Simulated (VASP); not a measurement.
Set up this calculation in VASP 6.6.1, as the native input.

- Task: single point
- Functional: PBE
- Potentials or basis: VASP PAW PBE potentials, release 64 (Ti_sv, W_sv, N)
- Cutoff: 600 eV
- k mesh: 12 × 12 × 14
- Occupations: gaussian, width 0.1 eV
- Spin: no spin polarisation
- Dipole correction: no
- Further INCAR settings: ALGO = Normal; EDIFF = 1e-06; NBANDS = 36

The structure of TiW2N3 lies in POSCAR:

```
TiW2N3
1.0
    4.9744196388      0.0000000000      0.0000000000
   -2.4872098194      4.3079737763      0.0000000000
    0.0000000000      0.0000000000      2.8143650522
Ti W N
1 2 3
Direct
    0.0000000000      0.0000000000      0.5000000000
    0.6666666667      0.3333333333      0.5000000000
    0.3333333333      0.6666666667      0.5000000000
    0.6675789703      0.0000000000      0.0000000000
    0.3324210297      0.3324210297      0.0000000000
    0.0000000000      0.6675789703      0.0000000000
```

These files were run (other wordings do the same):

INCAR

```
PREC = Accurate
ENCUT = 600
EDIFF = 1E-6
ISMEAR = 0
SIGMA = 0.1
LREAL = False
LASPH = True
NELM = 120
ALGO = Normal
ISIF = 2
LWAVE = False
LCHARG = True
GGA = PE
LELF = True
LVHAR = True
NBANDS = 36
GGA_COMPAT = False
```

KPOINTS

```
regular mesh
0
Gamma
  12 12 14
```

Potentials or basis: VASP PAW PBE potentials, release 64 (Ti_sv, W_sv, N).

The run is started by

```console
$ cat potpaw_PBE.64/Ti_sv/POTCAR potpaw_PBE.64/W_sv/POTCAR potpaw_PBE.64/N/POTCAR > POTCAR
$ mpirun -np 1 vasp_std > vasp.out
```

It gave:

The pressure is 1.1 GPa, the largest force is 0.036 eV/Å and the band gap on the k mesh is zero (an odd number of electrons rules out a gap without spin polarisation).

Caveat: spin-orbit coupling is left out, which moves the levels of the heavy elements; an odd number of electrons without spin polarisation forces a metal; a magnetic or distorted state may lie lower.

Wall time 8.8 min on 1 thread of Oxide Virtual Turin-like Processor (shared host), peak memory 0.43 GiB.
